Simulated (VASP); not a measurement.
# SnO2 (P4_2/mnm) in VASP: notebook

Aim: see how the results for SnO2 move with the level of theory and the settings. Levels: PBE, HSE06. Tasks: single point.

Program: VASP 6.6.1. These are calculated values, not measurements. Logs are shortened: lines on timing, memory, paths and dates and some standing lists are left out, and cuts for length are marked.

### 1 The cell of the first run

Symmetry: P4_2/mnm, No. 136, tetragonal system. The conventional cell has a = 4.827 Å, b = 4.827 Å, c = 3.238 Å, α = 90.00°, β = 90.00°, γ = 90.00°. Within 2.8 Å of Sn (site symmetry mmm) lie 6 O at 2.09 Å. Within 2.8 Å of O (site symmetry m2m) lie 3 Sn at 2.09 Å and 1 O at 2.64 Å.

### 2 Single point, PBE

Input file INCAR:

```
SYSTEM = SnO2
  ALGO = Normal
  EDIFF = 1E-6
  ENCUT = 520
  GGA = PE
  ISIF = 2
  ISMEAR = 0
  LASPH = .TRUE.
  LCHARG = .TRUE.
  LELF = .TRUE.
  LREAL = Auto
  LVHAR = .TRUE.
  LWAVE = .FALSE.
  NBANDS = 122
  NELM = 100
  PREC = Accurate
  SIGMA = 0.01
```

Input file KPOINTS:

```
Automatic mesh
0
Gamma
  2 2 2
  0.5 0.5 0.5
```

Input file POSCAR:

```
SnO2
1.0
    4.8274600320      4.8274600320      0.0000000000
   -4.8274600320      4.8274600320      0.0000000000
    0.0000000000      0.0000000000      6.4759066843
Sn O
8 16
Direct
    0.0000000000      0.5000000000      0.2500000000
    0.5000000000      0.0000000000      0.2500000000
    0.0000000000      0.0000000000      0.0000000000
    0.5000000000      0.5000000000      0.0000000000
    0.0000000000      0.5000000000      0.7500000000
    0.5000000000      0.0000000000      0.7500000000
    0.0000000000      0.0000000000      0.5000000000
    0.5000000000      0.5000000000      0.5000000000
    0.0000000000      0.8065971048      0.2500000000
    0.5000000000      0.3065971048      0.2500000000
    0.0000000000      0.1934028952      0.2500000000
    0.5000000000      0.6934028952      0.2500000000
    0.3065971048      0.0000000000      0.0000000000
    0.8065971048      0.5000000000      0.0000000000
    0.1934028952      0.5000000000      0.0000000000
    0.6934028952      0.0000000000      0.0000000000
    0.0000000000      0.8065971048      0.7500000000
    0.5000000000      0.3065971048      0.7500000000
    0.0000000000      0.1934028952      0.7500000000
    0.5000000000      0.6934028952      0.7500000000
    0.3065971048      0.0000000000      0.5000000000
    0.8065971048      0.5000000000      0.5000000000
    0.1934028952      0.5000000000      0.5000000000
    0.6934028952      0.0000000000      0.5000000000
```

Potentials or basis: VASP PAW PBE potentials, release 64 (Sn_d, O).

Started as:

```console
cat potpaw_PBE.64/Sn_d/POTCAR potpaw_PBE.64/O/POTCAR > POTCAR
mpirun -np 1 vasp_std > vasp.out
```

OUTCAR:

```text
SYSTEM = SnO2
   EDIFF = 1E-6
   ENCUT = 520
   GGA = PE
   ISIF = 2
   ISMEAR = 0
   LASPH = .TRUE.
   LREAL = Auto
   NELM = 100
   PREC = Accurate

 ion  position               nearest neighbor table
   1  0.000  0.500  0.250-  14 2.09  15 2.09  22 2.09  23 2.09   9 2.09  11 2.09   5 3.24   5 3.24

   2  0.500  0.000  0.250-  13 2.09  16 2.09  21 2.09  24 2.09  10 2.09  12 2.09   6 3.24   6 3.24

   3  0.000  0.000  0.000-   9 2.09  11 2.09  17 2.09  19 2.09  13 2.09  16 2.09   7 3.24   7 3.24

   4  0.500  0.500  0.000-  10 2.09  12 2.09  18 2.09  20 2.09  14 2.09  15 2.09   8 3.24   8 3.24

   5  0.000  0.500  0.750-  14 2.09  15 2.09  22 2.09  23 2.09  17 2.09  19 2.09   1 3.24   1 3.24

   6  0.500  0.000  0.750-  13 2.09  16 2.09  21 2.09  24 2.09  18 2.09  20 2.09   2 3.24   2 3.24

   7  0.000  0.000  0.500-   9 2.09  11 2.09  17 2.09  19 2.09  21 2.09  24 2.09   3 3.24   3 3.24

   8  0.500  0.500  0.500-  10 2.09  12 2.09  18 2.09  20 2.09  22 2.09  23 2.09   4 3.24   4 3.24

   9  0.000  0.807  0.250-   3 2.09   7 2.09   1 2.09
  10  0.500  0.307  0.250-   4 2.09   8 2.09   2 2.09
  11  0.000  0.193  0.250-   3 2.09   7 2.09   1 2.09
  12  0.500  0.693  0.250-   4 2.09   8 2.09   2 2.09
  13  0.307  0.000  0.000-   2 2.09   6 2.09   3 2.09
  14  0.807  0.500  0.000-   1 2.09   5 2.09   4 2.09
[... 8 lines left out ...]
  23  0.193  0.500  0.500-   1 2.09   5 2.09   8 2.09
  24  0.693  0.000  0.500-   2 2.09   6 2.09   7 2.09

  LATTYP: Found a simple tetragonal cell.
 ALAT       =     6.8270594491
 C/A-ratio  =     0.9485645661

  Lattice vectors:

 A1 = (   4.8274600320,   4.8274600320,   0.0000000000)
 A2 = (  -4.8274600320,   4.8274600320,   0.0000000000)
 A3 = (   0.0000000000,   0.0000000000,   6.4759066843)

Analysis of symmetry for initial positions (statically):
=====================================================================
 Subroutine PRICEL returns following result:

  LATTYP: Found a simple tetragonal cell.
 ALAT       =     4.8274600320
 C/A-ratio  =     0.6707364371

  Lattice vectors:

 A1 = (   4.8274600320,   0.0000000000,   0.0000000000)
 A2 = (   0.0000000000,   4.8274600320,   0.0000000000)
 A3 = (   0.0000000000,   0.0000000000,   3.2379533421)

   4 primitive cells build up your supercell.

 Routine SETGRP: Setting up the symmetry group for a
 simple tetragonal supercell.

 Subroutine GETGRP returns: Found 16 space group operations
 (whereof  8 operations were pure point group operations)
 out of a pool of 16 trial point group operations.

The static configuration has the point symmetry D_2h.
 The point group associated with its full space group is D_4h.

Analysis of symmetry for dynamics (positions and initial velocities):
=====================================================================
 Subroutine PRICEL returns following result:

  LATTYP: Found a simple tetragonal cell.
 ALAT       =     4.8274600320
 C/A-ratio  =     0.6707364371

  Lattice vectors:

 A1 = (   4.8274600320,   0.0000000000,   0.0000000000)
 A2 = (   0.0000000000,   4.8274600320,   0.0000000000)
 A3 = (   0.0000000000,   0.0000000000,   3.2379533421)

   4 primitive cells build up your supercell.

 Routine SETGRP: Setting up the symmetry group for a
 simple tetragonal supercell.

 Subroutine GETGRP returns: Found 16 space group operations
 (whereof  8 operations were pure point group operations)
 out of a pool of 16 trial point group operations.

The dynamic configuration has the point symmetry D_2h.
 The point group associated with its full space group is D_4h.

 Subroutine INISYM returns: Found 16 space group operations
 (whereof  8 operations are pure point group operations),
 and found     4 'primitive' translations

----------------------------------------------------------------------------------------

                                     Primitive cell

  volume of cell :      75.4585

  direct lattice vectors                    reciprocal lattice vectors
     4.827460032  0.000000000  0.000000000     0.207148271  0.000000000  0.000000000
     0.000000000  4.827460032  0.000000000     0.000000000  0.207148271  0.000000000
     0.000000000  0.000000000  3.237953342     0.000000000  0.000000000  0.308837063

  length of vectors
     4.827460032  4.827460032  3.237953342     0.207148271  0.207148271  0.308837063

  position of ions in fractional coordinates (direct lattice)
     0.500000000  0.500000000  0.500000000
     0.000000000  0.000000000  0.000000000
     0.193402895  0.806597105  0.500000000
     0.806597105  0.193402895  0.500000000
     0.306597105  0.306597105  0.000000000
     0.693402895  0.693402895  0.000000000

  ion indices of the primitive-cell ions
   primitive index   ion index
                 1           1
                 2           3
                 3           9
                 4          11
                 5          14
                 6          15

----------------------------------------------------------------------------------------

 KPOINTS: Automatic mesh

Automatic generation of k-mesh.
 Grid dimensions read from file:
 generate k-points for:    2    2    2

 Generating k-lattice:

  Cartesian coordinates                     Fractional coordinates (reciprocal lattice)
     0.051787068  0.051787068  0.000000000     0.500000000  0.000000000  0.000000000
    -0.051787068  0.051787068  0.000000000     0.000000000  0.500000000  0.000000000
     0.000000000  0.000000000  0.077209266     0.000000000  0.000000000  0.500000000

  Length of vectors
     0.073237974  0.073237974  0.077209266

  Shift w.r.t. Gamma in fractional coordinates (k-lattice)
     0.500000000  0.500000000  0.500000000

 Subroutine IBZKPT returns following result:
 ===========================================

 Found      1 irreducible k-points:

 Following reciprocal coordinates:
            Coordinates               Weight
  0.250000  0.250000  0.250000      8.000000
   k-points           NKPTS =      1   k-points in BZ     NKDIM =      1   number of bands    NBANDS=    122
   number of dos      NEDOS =    301   number of ions     NIONS =     24
   total plane-waves  NPLWV = 139968
   dimension x,y,z NGX =    54 NGY =   54 NGZ =   48
   dimension x,y,z NGXF=   108 NGYF=  108 NGZF=   96
   ions per type =               8  16
   NGX,Y,Z   is equivalent  to a cutoff of  13.15, 13.15, 12.32 a.u.
   NGXF,Y,Z  is equivalent  to a cutoff of  26.30, 26.30, 24.64 a.u.
 SYSTEM =  SnO2
   PREC   = accura    normal or accurate (medium, high low for compatibility)
   ISTART =      0    job   : 0-new  1-cont  2-samecut
   ICHARG =      2    charge: 1-file 2-atom 10-const
   ISPIN  =      1    spin polarized calculation?
   LNONCOLLINEAR =      F non collinear calculations
   LSORBIT =      F    spin-orbit coupling
   LASPH  =      T    aspherical Exc in radial PAW
   ENCUT  =  520.0 eV  38.22 Ry    6.18 a.u.  12.69 12.69 12.04*2*pi/ulx,y,z
   NELM   =    100;   NELMIN=  2; NELMDL= -5     # of ELM steps
   EDIFF  = 0.1E-05   stopping-criterion for ELM
   LREAL  =      T    real-space projection
   EDIFFG = 0.1E-04   stopping-criterion for IOM
   NSW    =      0    number of steps for IOM
   IBRION =     -1    ionic relax: 0-MD 1-quasi-New 2-CG
   NFREE  =      0    steps in history (QN), initial steepest desc. (CG)
   ISIF   =      2    stress and relaxation
   ISYM   =      2    0-nonsym 1-usesym 2-fastsym
   POTIM  = 0.5000    time-step for ionic-motion
   TEBEG  =    0.0;   TEEND  =   0.0 temperature during run
   PSTRESS=    0.0 pullay stress
   NELECT =     208.0000    total number of electrons
   NUPDOWN=      -1.0000    fix difference up-down
   EMIN   =  10.00;   EMAX   =-10.00  energy-range for DOS
   EFERMI =   0.00;   METHOD = LEGACY
   ISMEAR =     0;   SIGMA  =   0.01  broadening in eV -4-tet -1-fermi 0-gaus
   EFERMI_NEDOS =   21; number of points for ismear=-14 and -15
   IALGO  =     38    algorithm
   IMIX   =      4    mixing-type and parameters
     AMIX     =   0.40;   BMIX     =  1.00
     AMIX_MAG =   1.60;   BMIX_MAG =  1.00
  volume/ion in A,a.u.               =      12.58        84.87
  Fermi-wavevector in a.u.,A,eV,Ry     =   1.446017  2.732575 28.449294  2.090964
  Thomas-Fermi vector in A             =   2.564133
   LORBIT       =      0    0 simple, 1 ext, 2 COOP (PROOUT), +10 PAW based schemes
   GGA     = PE    functional components
   LHFCALC =     F    Hartree Fock is set to
   AEXX    =    0.0000 exact exchange contribution
   IVDW    =     0    specifies the selected vdW correction
   LEPSILON=     F    determine dielectric tensor
   LRPA    =     F    only Hartree local field effects (RPA)
 non-spin polarized calculation
 Gauss-broadening in eV      SIGMA  =   0.01
  energy-cutoff  :      520.00
  volume of cell :      301.83
 maximum number of plane-waves:      8114
 NGX is ok and might be reduce to    50

 number of electron     208.0000091 magnetization

 Free energy of the ion-electron system (eV)
  ---------------------------------------------------
  ext. energy  EPLUGINS =         0.00000000
  ---------------------------------------------------
  free energy    TOTEN  =      -149.30281609 eV

  energy without entropy =     -149.30281609  energy(sigma->0) =     -149.30281609

 E-fermi :   5.3325     XC(G=0): -10.9769

 val. band max:        5.2278164874   @ k =   0.2500   0.2500   0.2500
 cond. band min:       8.1011528405   @ k =   0.2500   0.2500   0.2500
 fundamental gap:      2.8733363530
 Fermi energy:         5.3324507886

 k-point     1 :       0.2500    0.2500    0.2500
  band No.  band energies     occupation
      1     -15.3654      2.00000
      2     -15.3276      2.00000
      3     -15.3138      2.00000
      4     -15.3138      2.00000
      5     -15.2955      2.00000
      6     -15.1833      2.00000
[... 108 lines left out ...]
    115      13.0049      0.00000
    116      13.0049      0.00000
 [bands above 116 left out]

------------------------ aborting loop because EDIFF is reached ----------------------------------------

  FORCE on cell =-STRESS in cart. coord.  units (eV):
  Direction    XX          YY          ZZ          XY          YZ          ZX
  --------------------------------------------------------------------------------------
  -------------------------------------------------------------------------------------
  Total        1.1659235      1.1659235      1.3349389     -0.0000000      0.0000000      0.0000000
  in kB        6.1888890      6.1888890      7.0860471     -0.0000000      0.0000000      0.0000000
  external PRESSURE =       6.4879417 kB  Pullay stress =       0.0000000 kB

 VOLUME and BASIS-vectors are now :
 -----------------------------------------------------------------------------
  energy-cutoff  :      520.00
  volume of cell :      301.83
      direct lattice vectors                 reciprocal lattice vectors
     4.827460032  4.827460032  0.000000000     0.103574136  0.103574136  0.000000000
    -4.827460032  4.827460032  0.000000000    -0.103574136  0.103574136  0.000000000
     0.000000000  0.000000000  6.475906684     0.000000000  0.000000000  0.154418531

 POSITION                                       TOTAL-FORCE (eV/Angst)
 -----------------------------------------------------------------------------------
     -2.41373      2.41373      1.61898         0.000000     -0.000000      0.000000
      2.41373      2.41373      1.61898         0.000000     -0.000000      0.000000
      0.00000      0.00000      0.00000         0.000000     -0.000000      0.000000
      0.00000      4.82746      0.00000         0.000000     -0.000000      0.000000
     -2.41373      2.41373      4.85693         0.000000     -0.000000      0.000000
      2.41373      2.41373      4.85693         0.000000     -0.000000      0.000000
[... 16 lines left out ...]
     -1.48009      3.34737      3.23795         0.006478      0.006478     -0.000000
      3.34737      3.34737      3.23795         0.006478      0.006478      0.000000
 -----------------------------------------------------------------------------------
    total drift:                               -0.000000      0.000000      0.000000

  FREE ENERGIE OF THE ION-ELECTRON SYSTEM (eV)
  ---------------------------------------------------
  free  energy   TOTEN  =      -149.3028160891 eV

  energy  without entropy=     -149.3028160891  energy(sigma->0) =     -149.30281609
```

Wall time 42 s (1 thread of Intel Xeon 8481C, shared host); peak memory 0.35 GiB.

Results:

| Property | Result |
| --- | --- |
| Free energy | -149.3028 eV |
| Pressure | 0.6 GPa |
| Largest force | 0.009 eV/Å |

Forces in eV/Å, atoms in the order of the input:
```
Sn   0.000  0.000  0.000
Sn   0.000  0.000  0.000
Sn   0.000  0.000  0.000
Sn   0.000  0.000  0.000
Sn   0.000  0.000  0.000
Sn   0.000  0.000  0.000
Sn   0.000  0.000  0.000
Sn   0.000  0.000  0.000
O    0.006 -0.006  0.000
O    0.006 -0.006  0.000
O   -0.006  0.006  0.000
O   -0.006  0.006  0.000
O   -0.006 -0.006  0.000
O   -0.006 -0.006  0.000
O    0.006  0.006  0.000
O    0.006  0.006  0.000
O    0.006 -0.006  0.000
O    0.006 -0.006  0.000
O   -0.006  0.006  0.000
O   -0.006  0.006  0.000
O   -0.006 -0.006  0.000
O   -0.006 -0.006  0.000
O    0.006  0.006  0.000
O    0.006  0.006  0.000
```

Stress tensor (GPa, compression positive):
```
0.62 0.00 0.00
0.00 0.62 0.00
0.00 0.00 0.71
```

Levels at points of the mesh, in eV from the Fermi level:
| k point | band 102 | band 103 | band 104 | band 105 | band 106 | band 107 |
| --- | --- | --- | --- | --- | --- | --- |
| (0.25, 0.25, 0.25) | -0.48 | -0.48 | -0.10 | 2.77 | 4.52 | 4.52 |

Caveat: spin-orbit coupling is left out, which moves the levels of the heavy elements.

(Part 1 of 2 ends here.)
